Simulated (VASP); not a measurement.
# In (I4/mmm) in VASP: single point with PBE+D3(BJ)

Aim: the single point of In with PBE+D3(BJ).

Program: VASP 6.6.1. These are calculated values, not measurements. Logs are shortened: lines on timing, memory, paths and dates and some standing lists are left out, and cuts for length are marked.

### 1 The cell of the first run

Symmetry: I4/mmm, No. 139, tetragonal system. The conventional cell has a = 3.259 Å, b = 3.259 Å, c = 4.986 Å, α = 90.00°, β = 90.00°, γ = 90.00°. Within 4.3 Å of In (site symmetry 4/mmm) lie 12 In at 3.26 to 3.40 Å.

### 2 Single point, PBE+D3(BJ)

The input, INCAR:

```
SYSTEM = In
ALGO = Normal
EDIFF = 1E-6
ENCUT = 500
GGA = PE
GGA_COMPAT = .False.
ISIF = 2
ISMEAR = 0
IVDW = 12
LASPH = .True.
LCHARG = .True.
LELF = .True.
LREAL = .False.
LVHAR = .True.
LWAVE = .False.
NBANDS = 12
NELM = 120
PREC = Accurate
SIGMA = 0.1
```

The input, KPOINTS:

```
k-points
0
Gamma
  8 8 8
  0 0 0
```

The input, POSCAR:

```
In
1.0
   -1.6297352700      1.6297352700      2.4928993500
    1.6297352700     -1.6297352700      2.4928993500
    1.6297352700      1.6297352700     -2.4928993500
In
1
Direct
    0.0000000000      0.0000000000      0.0000000000
```

Potentials or basis: VASP PAW PBE potentials, release 64 (In_d).

Started as:

```sh
$ cat potpaw_PBE.64/In_d/POTCAR > POTCAR
$ mpirun -np 1 vasp_std > vasp.out
```

OUTCAR:

```text
SYSTEM = In
   EDIFF = 1E-6
   ENCUT = 500
   GGA = PE
   ISIF = 2
   ISMEAR = 0
   IVDW = 12
   LASPH = .True.
   LREAL = .False.
   NELM = 120
   PREC = Accurate
 IVDW          = 12

 ion  position               nearest neighbor table
   1  0.000  0.000  0.000-

  LATTYP: Found a body centered tetragonal cell.
 ALAT       =     3.2594705400
 C/A-ratio  =     1.5296345338

  Lattice vectors:

 A1 = (  -1.6297352700,   1.6297352700,   2.4928993500)
 A2 = (   1.6297352700,  -1.6297352700,   2.4928993500)
 A3 = (   1.6297352700,   1.6297352700,  -2.4928993500)

Analysis of symmetry for initial positions (statically):
=====================================================================
 Subroutine PRICEL returns:
 Original cell was already a primitive cell.

 Routine SETGRP: Setting up the symmetry group for a
 body centered tetragonal supercell.

 Subroutine GETGRP returns: Found 16 space group operations
 (whereof 16 operations were pure point group operations)
 out of a pool of 16 trial point group operations.

The static configuration has the point symmetry D_4h.

Analysis of symmetry for dynamics (positions and initial velocities):
=====================================================================
 Subroutine PRICEL returns:
 Original cell was already a primitive cell.

 Routine SETGRP: Setting up the symmetry group for a
 body centered tetragonal supercell.

 Subroutine GETGRP returns: Found 16 space group operations
 (whereof 16 operations were pure point group operations)
 out of a pool of 16 trial point group operations.

The dynamic configuration has the point symmetry D_4h.

 Subroutine INISYM returns: Found 16 space group operations
 (whereof 16 operations are pure point group operations),
 and found     1 'primitive' translations

----------------------------------------------------------------------------------------

                                     Primitive cell

  volume of cell :      26.4849

  direct lattice vectors                    reciprocal lattice vectors
    -1.629735270  1.629735270  2.492899350     0.000000000  0.306798294  0.200569670
     1.629735270 -1.629735270  2.492899350     0.306798294  0.000000000  0.200569670
     1.629735270  1.629735270 -2.492899350     0.306798294  0.306798294  0.000000000

  length of vectors
     3.395087815  3.395087815  3.395087815     0.366542474  0.366542474  0.433878308

  position of ions in fractional coordinates (direct lattice)
     0.000000000  0.000000000  0.000000000

  ion indices of the primitive-cell ions
   primitive index   ion index
                 1           1

----------------------------------------------------------------------------------------
[... 84 lines left out ...]
   EFERMI =   0.00;   METHOD = LEGACY
   ISMEAR =     0;   SIGMA  =   0.10  broadening in eV -4-tet -1-fermi 0-gaus
   EFERMI_NEDOS =   21; number of points for ismear=-14 and -15
   IALGO  =     38    algorithm
   IMIX   =      4    mixing-type and parameters
     AMIX     =   0.40;   BMIX     =  1.00
     AMIX_MAG =   1.60;   BMIX_MAG =  1.00
  volume/ion in A,a.u.               =      26.48       178.73
  Fermi-wavevector in a.u.,A,eV,Ry     =   1.291387  2.440367 22.690160  1.667680
  Thomas-Fermi vector in A             =   2.423160
   LORBIT       =      0    0 simple, 1 ext, 2 COOP (PROOUT), +10 PAW based schemes
   GGA     = PE    functional components
   LHFCALC =     F    Hartree Fock is set to
   AEXX    =    0.0000 exact exchange contribution
   IVDW    =    12    specifies the selected vdW correction
   LEPSILON=     F    determine dielectric tensor
   LRPA    =     F    only Hartree local field effects (RPA)
 non-spin polarized calculation
 Gauss-broadening in eV      SIGMA  =   0.10
  energy-cutoff  :      500.00
  volume of cell :       26.48
 maximum number of plane-waves:       684
 NGX is ok and might be reduce to    28

 number of electron      13.0000005 magnetization

 Free energy of the ion-electron system (eV)
  ---------------------------------------------------
  ext. energy  EPLUGINS =         0.00000000
  ---------------------------------------------------
  free energy    TOTEN  =        -2.55190613 eV

  energy without entropy =       -2.55005193  energy(sigma->0) =       -2.55097903

 E-fermi :   7.4530     XC(G=0): -10.1964

 val. band max:        7.4437352724   @ k =  -0.3750   0.3750   0.2500
 cond. band min:       7.5470951063   @ k =   0.3750   0.3750   0.0000
 fundamental gap:      0.1033598339
 Fermi energy:         7.4530426152

 k-point     1 :       0.0000    0.0000    0.0000
  band No.  band energies     occupation
      1      -7.3215      2.00000
      2      -7.2092      2.00000
      3      -7.2092      2.00000
      4      -7.1370      2.00000
      5      -7.0321      2.00000
      6      -2.0776      2.00000
      7      17.8124      0.00000
      8      17.8124      0.00000
      9      17.9889      0.00000
     10      18.9434      0.00000
     11      21.2259      0.00000
     12      21.3781      0.00000
[... 331 lines left out ...]
 k-point    24 :       0.3750    0.1250    0.1250
  band No.  band energies     occupation
      1      -7.2581      2.00000
      2      -7.2453      2.00000
      3      -7.1149      2.00000
      4      -7.0730      2.00000
      5      -6.9170      2.00000
      6       3.9157      2.00000
      7       5.1241      2.00000
      8      11.5982      0.00000
      9      12.6745      0.00000
     10      16.9854      0.00000
     11      19.1890      0.00000
     12      24.7178      0.00000

 [... further k-points ...]

------------------------ aborting loop because EDIFF is reached ----------------------------------------

 Edisp (eV)   -0.33392

 E8    (eV) :    -0.1667

  FORCE on cell =-STRESS in cart. coord.  units (eV):
  Direction    XX          YY          ZZ          XY          YZ          ZX
  --------------------------------------------------------------------------------------
  -------------------------------------------------------------------------------------
  Total      -0.34889    -0.34889     0.27746     0.00000    -0.00000     0.00000
  in kB     -21.10577   -21.10577    16.78446     0.00000    -0.00000     0.00000
  external pressure =       -8.48 kB  Pullay stress =        0.00 kB

 VOLUME and BASIS-vectors are now :
 -----------------------------------------------------------------------------
  energy-cutoff  :      500.00
  volume of cell :       26.48
      direct lattice vectors                 reciprocal lattice vectors
    -1.629735270  1.629735270  2.492899350     0.000000000  0.306798294  0.200569670
     1.629735270 -1.629735270  2.492899350     0.306798294  0.000000000  0.200569670
     1.629735270  1.629735270 -2.492899350     0.306798294  0.306798294  0.000000000

 POSITION                                       TOTAL-FORCE (eV/Angst)
 -----------------------------------------------------------------------------------
      0.00000      0.00000      0.00000        -0.000000      0.000000      0.000000
 -----------------------------------------------------------------------------------
    total drift:                               -0.000000     -0.000000     -0.000000

  FREE ENERGIE OF THE ION-ELECTRON SYSTEM (eV)
  ---------------------------------------------------
  free  energy   TOTEN  =        -2.8858288719 eV

  energy  without entropy=       -2.8839746783  energy(sigma->0) =       -2.88490178
```

stdout:

```text
POSCAR found type information on POSCAR In
 POSCAR found :  1 types and       1 ions
 scaLAPACK will be used
 LDA part: xc-table for (Slater+PW92), standard interpolation
 POSCAR, INCAR and KPOINTS ok, starting setup
 FFT: planning ... GRIDC
 FFT: planning ... GRID_SOFT
 FFT: planning ... GRID
 WAVECAR not read
 entering main loop
```

Wall time 14 s (1 thread of Intel Xeon (Emerald Rapids), shared host); peak memory 0.17 GiB.

Results:

* Free energy: -2.8858 eV
* Pressure: -0.8 GPa
* Band gap on the k mesh: zero (an odd number of electrons rules out a gap without spin polarisation)
* Dispersion energy per atom: -0.334 eV

Stress tensor (GPa, compression positive):
```
-2.11  0.00  0.00
 0.00 -2.11  0.00
 0.00  0.00  1.68
```

Caveat: spin-orbit coupling is left out, which moves the levels of the heavy elements.

The gap in the log of VASP goes by the Fermi energy; the results here count the filled bands.